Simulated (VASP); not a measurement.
# Au (R-3m) in VASP: single point with PBEsol

Aim: the single point of Au with PBEsol.

All numbers are computed with VASP 6.6.1; they aren't measurements. Logs are shortened: lines on timing, memory, paths and dates and some standing lists are left out, and cuts for length are marked.

## Step 1: The cell of the first run

Symmetry: R-3m, No. 166, trigonal system. Conventional cell: a = 2.888 Å, b = 2.888 Å, c = 14.147 Å, α = 90.00°, β = 90.00°, γ = 120.00°. Within 3.7 Å of Au (site symmetry 3m) lie 12 Au at 2.81 to 2.97 Å.

## Step 2: Single point, PBEsol (atoms displaced along a vibrational mode)

The input, INCAR:

```
SYSTEM = Au
  ALGO = Fast
  EDIFF = 1E-6
  ENCUT = 520
  GGA = PS
  ISIF = 2
  ISMEAR = 0
  LASPH = .TRUE.
  LCHARG = .FALSE.
  LREAL = .FALSE.
  LWAVE = .FALSE.
  NBANDS = 18
  NELM = 60
  PREC = Accurate
  SIGMA = 0.15
```

The input, KPOINTS:

```
k-points
0
G
  24 24 24
  0 0 0
```

The input, POSCAR:

```
Au
1.0
    0.0000000000     -2.0419343851     -2.0419343851
   -2.0419343851      0.0000000000     -2.0419343851
    2.0419343851      2.0419343851     -4.0838687702
Au
2
Direct
    0.4964656659      0.4964656659      0.5106030024
    0.0035343341      0.0035343341     -0.0106030024
```

Potentials or basis: VASP PAW PBE potentials, release 64 (Au).

The run is started by

```console
$ cat potpaw_PBE.64/Au/POTCAR > POTCAR
$ mpirun -np 1 vasp_std > vasp.out
```

OUTCAR:

```text
SYSTEM = Au
   EDIFF = 1E-6
   ENCUT = 520
   GGA = PS
   ISIF = 2
   ISMEAR = 0
   LASPH = .TRUE.
   LREAL = .FALSE.
   NELM = 60
   PREC = Accurate

 ion  position               nearest neighbor table
   1  0.496  0.496  0.511-   2 2.81   2 2.81   2 2.81   2 2.97   2 2.97   2 2.97
   2  0.004  0.004  0.989-   1 2.81   1 2.81   1 2.81   1 2.97   1 2.97   1 2.97

  LATTYP: Found a trigonal (rhomboedric) cell.
 ALAT       =     5.0016973317
 COS(alpha) =     0.8333333333

  Lattice vectors:

 A1 = (   2.0419343851,   4.0838687702,  -2.0419343851)
 A2 = (   4.0838687702,   2.0419343851,  -2.0419343851)
 A3 = (   2.0419343851,   2.0419343851,  -4.0838687702)

Analysis of symmetry for initial positions (statically):
=====================================================================
 Subroutine PRICEL returns:
 Original cell was already a primitive cell.

 Routine SETGRP: Setting up the symmetry group for a
 trigonal (rhombohedral) supercell.

 Subroutine GETGRP returns: Found 12 space group operations
 (whereof  6 operations were pure point group operations)
 out of a pool of 12 trial point group operations.

The static configuration has the point symmetry C_3v.
 The point group associated with its full space group is D_3d.

Analysis of symmetry for dynamics (positions and initial velocities):
=====================================================================
 Subroutine PRICEL returns:
 Original cell was already a primitive cell.

 Routine SETGRP: Setting up the symmetry group for a
 trigonal (rhombohedral) supercell.

 Subroutine GETGRP returns: Found 12 space group operations
 (whereof  6 operations were pure point group operations)
 out of a pool of 12 trial point group operations.

The dynamic configuration has the point symmetry C_3v.
 The point group associated with its full space group is D_3d.

 Subroutine INISYM returns: Found 12 space group operations
 (whereof  6 operations are pure point group operations),
 and found     1 'primitive' translations

----------------------------------------------------------------------------------------

                                     Primitive cell

  volume of cell :      34.0553

  direct lattice vectors                    reciprocal lattice vectors
     0.000000000 -2.041934385 -2.041934385     0.122432925 -0.367298776 -0.122432925
    -2.041934385  0.000000000 -2.041934385    -0.367298776  0.122432925 -0.122432925
     2.041934385  2.041934385 -4.083868770     0.122432925  0.122432925 -0.122432925

  length of vectors
     2.887731301  2.887731301  5.001697332     0.406064075  0.406064075  0.212060047

  position of ions in fractional coordinates (direct lattice)
     0.496465666  0.496465666  0.510603002
     0.003534334  0.003534334  0.989396998

  ion indices of the primitive-cell ions
   primitive index   ion index
                 1           1
                 2           2

----------------------------------------------------------------------------------------

 KPOINTS: k-points

Automatic generation of k-mesh.
 Grid dimensions read from file:
 generate k-points for:   24   24   24

 Generating k-lattice:

  Cartesian coordinates                     Fractional coordinates (reciprocal lattice)
     0.005101372 -0.015304116 -0.005101372     0.041666667  0.000000000  0.000000000
    -0.015304116  0.005101372 -0.005101372     0.000000000  0.041666667  0.000000000
     0.005101372  0.005101372 -0.005101372     0.000000000  0.000000000  0.041666667

  Length of vectors
     0.016919336  0.016919336  0.008835835

  Shift w.r.t. Gamma in fractional coordinates (k-lattice)
     0.000000000  0.000000000  0.000000000

 Subroutine IBZKPT returns following result:
 ===========================================

 Found   1313 irreducible k-points:

 Following reciprocal coordinates:
            Coordinates               Weight
  0.000000  0.000000  0.000000      1.000000
  0.041667  0.000000  0.000000      6.000000
  0.083333  0.000000  0.000000      6.000000
  0.125000  0.000000  0.000000      6.000000
  0.166667  0.000000  0.000000      6.000000
  0.208333  0.000000  0.000000      6.000000
[... 16 lines left out ...]
  0.416667  0.041667  0.000000     12.000000
  0.458333  0.041667  0.000000     12.000000
 [... further k-points ...]
   k-points           NKPTS =   1313   k-points in BZ     NKDIM =   1313   number of bands    NBANDS=     18
   number of dos      NEDOS =    301   number of ions     NIONS =      2
   total plane-waves  NPLWV =  23040
   dimension x,y,z NGX =    24 NGY =   24 NGZ =   40
   dimension x,y,z NGXF=    48 NGYF=   48 NGZF=   80
   ions per type =               2
   NGX,Y,Z   is equivalent  to a cutoff of  13.82, 13.82, 13.30 a.u.
   NGXF,Y,Z  is equivalent  to a cutoff of  27.63, 27.63, 26.59 a.u.
 SYSTEM =  Au
   PREC   = accura    normal or accurate (medium, high low for compatibility)
   ISTART =      0    job   : 0-new  1-cont  2-samecut
   ICHARG =      2    charge: 1-file 2-atom 10-const
   ISPIN  =      1    spin polarized calculation?
   LNONCOLLINEAR =      F non collinear calculations
   LSORBIT =      F    spin-orbit coupling
   LASPH  =      T    aspherical Exc in radial PAW
   ENCUT  =  520.0 eV  38.22 Ry    6.18 a.u.   5.37  5.37  9.30*2*pi/ulx,y,z
   NELM   =     60;   NELMIN=  2; NELMDL= -5     # of ELM steps
   EDIFF  = 0.1E-05   stopping-criterion for ELM
   LREAL  =      F    real-space projection
   EDIFFG = 0.1E-04   stopping-criterion for IOM
   NSW    =      0    number of steps for IOM
   IBRION =     -1    ionic relax: 0-MD 1-quasi-New 2-CG
   NFREE  =      0    steps in history (QN), initial steepest desc. (CG)
   ISIF   =      2    stress and relaxation
   ISYM   =      2    0-nonsym 1-usesym 2-fastsym
   POTIM  = 0.5000    time-step for ionic-motion
   TEBEG  =    0.0;   TEEND  =   0.0 temperature during run
   PSTRESS=    0.0 pullay stress
   NELECT =      22.0000    total number of electrons
   NUPDOWN=      -1.0000    fix difference up-down
   EMIN   =  10.00;   EMAX   =-10.00  energy-range for DOS
   EFERMI =   0.00;   METHOD = LEGACY
   ISMEAR =     0;   SIGMA  =   0.15  broadening in eV -4-tet -1-fermi 0-gaus
   EFERMI_NEDOS =   21; number of points for ismear=-14 and -15
   IALGO  =     68    algorithm
   IMIX   =      4    mixing-type and parameters
     AMIX     =   0.40;   BMIX     =  1.00
     AMIX_MAG =   1.60;   BMIX_MAG =  1.00
  volume/ion in A,a.u.               =      17.03       114.91
  Fermi-wavevector in a.u.,A,eV,Ry     =   1.415209  2.674357 27.249977  2.002817
  Thomas-Fermi vector in A             =   2.536671
   LORBIT       =      0    0 simple, 1 ext, 2 COOP (PROOUT), +10 PAW based schemes
   GGA     = PS    functional components
   LHFCALC =     F    Hartree Fock is set to
   AEXX    =    0.0000 exact exchange contribution
   IVDW    =     0    specifies the selected vdW correction
   LEPSILON=     F    determine dielectric tensor
   LRPA    =     F    only Hartree local field effects (RPA)
 non-spin polarized calculation
 RMM-DIIS sequential band-by-band and
 Gauss-broadening in eV      SIGMA  =   0.15
  energy-cutoff  :      520.00
  volume of cell :       34.06
 maximum number of plane-waves:       944
 NGX is ok and might be reduce to    24

 number of electron      21.9999999 magnetization

 Free energy of the ion-electron system (eV)
  ---------------------------------------------------
  ext. energy  EPLUGINS =         0.00000000
  ---------------------------------------------------
  free energy    TOTEN  =        -7.80941392 eV

  energy without entropy =       -7.80342434  energy(sigma->0) =       -7.80641913

 E-fermi :   9.3024     XC(G=0): -12.8846

 val. band max:        9.2854806303   @ k =  -0.4583   0.4583   0.0833
 cond. band min:       9.3041681953   @ k =  -0.0833   0.4167   0.0417
 fundamental gap:      0.0186875650
 Fermi energy:         9.3023653971

 k-point     1 :       0.0000    0.0000    0.0000
  band No.  band energies     occupation
      1      -0.6515      2.00000
      2       1.9303      2.00000
      3       4.5527      2.00000
      4       4.5527      2.00000
      5       4.5776      2.00000
      6       4.5776      2.00000
[... 10 lines left out ...]
     17      26.4061      0.00000
     18      27.8035      0.00000

 k-point     2 :       0.0417    0.0000    0.0000
  band No.  band energies     occupation
      1      -0.5957      2.00000
      2       1.9758      2.00000
      3       4.5197      2.00000
      4       4.5544      2.00000
      5       4.5853      2.00000
      6       4.6020      2.00000
[... 10 lines left out ...]
     17      26.3470      0.00000
     18      27.5051      0.00000

 k-point     3 :       0.0833    0.0000    0.0000
  band No.  band energies     occupation
      1      -0.4298      2.00000
      2       2.1089      2.00000
      3       4.4343      2.00000
      4       4.4836      2.00000
      5       4.6633      2.00000
      6       4.6911      2.00000
[... 10 lines left out ...]
     17      26.1730      0.00000
     18      26.7367      0.00000

 k-point     4 :       0.1250    0.0000    0.0000
  band No.  band energies     occupation
      1      -0.1594      2.00000
      2       2.3188      2.00000
      3       4.3107      2.00000
      4       4.3741      2.00000
      5       4.7664      2.00000
      6       4.8203      2.00000
[... 375 lines left out ...]
      4       3.9986      2.00000
      5       4.6622      2.00000
      6       4.7884      2.00000
[... 10 lines left out ...]
     17      23.6681      0.00000
     18      24.6755      0.00000

 k-point    23 :       0.4167    0.0417    0.0000
  band No.  band energies     occupation
      1       2.5979      2.00000
      2       3.0242      2.00000
      3       3.5598      2.00000
      4       3.9594      2.00000
      5       4.6575      2.00000
      6       4.9075      2.00000
[... 10 lines left out ...]
     17      23.1362      0.00000
     18      23.6348      0.00000

 k-point    24 :       0.4583    0.0417    0.0000
  band No.  band energies     occupation
      1       2.7229      2.00000
      2       2.9379      2.00000
      3       3.5263      2.00000
      4       3.9424      2.00000
      5       4.7451      2.00000
      6       4.9556      2.00000
[... 10 lines left out ...]
     17      22.6210      0.00000
     18      22.8270      0.00000

 [... further k-points ...]

------------------------ aborting loop because EDIFF is reached ----------------------------------------

  FORCE on cell =-STRESS in cart. coord.  units (eV):
  Direction    XX          YY          ZZ          XY          YZ          ZX
  --------------------------------------------------------------------------------------
  -------------------------------------------------------------------------------------
  Total        0.1363883      0.1363883      0.1363883      0.0341809     -0.0341809     -0.0341809
  in kB        6.4165632      6.4165632      6.4165632      1.6080862     -1.6080862     -1.6080862
  external PRESSURE =       6.4165632 kB  Pullay stress =       0.0000000 kB

 VOLUME and BASIS-vectors are now :
 -----------------------------------------------------------------------------
  energy-cutoff  :      520.00
  volume of cell :       34.06
      direct lattice vectors                 reciprocal lattice vectors
     0.000000000 -2.041934385 -2.041934385     0.122432925 -0.367298776 -0.122432925
    -2.041934385  0.000000000 -2.041934385    -0.367298776  0.122432925 -0.122432925
     2.041934385  2.041934385 -4.083868770     0.122432925  0.122432925 -0.122432925

 POSITION                                       TOTAL-FORCE (eV/Angst)
 -----------------------------------------------------------------------------------
      0.02887      0.02887     -4.11274        -0.491933     -0.491933      0.491933
      2.01307      2.01307     -4.05500         0.491933      0.491933     -0.491933
 -----------------------------------------------------------------------------------
    total drift:                               -0.000000     -0.000000      0.000000

  FREE ENERGIE OF THE ION-ELECTRON SYSTEM (eV)
  ---------------------------------------------------
  free  energy   TOTEN  =        -7.8094139173 eV

  energy  without entropy=       -7.8034243389  energy(sigma->0) =       -7.80641913
```

It took 15 min on 1 thread of Intel Xeon 8259CL, shared host; peak memory 0.72 GiB.

Results:

| Quantity | Value |
| --- | --- |
| Free energy | -7.8094 eV |
| Pressure | 0.6 GPa |
| Largest force | 0.852 eV/Å |
| Band gap on the k mesh | zero (bands 11 and 12 overlap by 5.94 eV) |

Forces on the atoms (eV/Å):
```
Au  -0.492 -0.492  0.492
Au   0.492  0.492 -0.492
```

Stress tensor (GPa, compression positive):
```
 0.64  0.16 -0.16
 0.16  0.64 -0.16
-0.16 -0.16  0.64
```

Caveat: the cell differs from its parent crystal (atoms displaced along a vibrational mode); the PAW data sets were made with another functional, which shifts forces and pressure a little; spin-orbit coupling is left out, which moves the levels of the heavy elements.
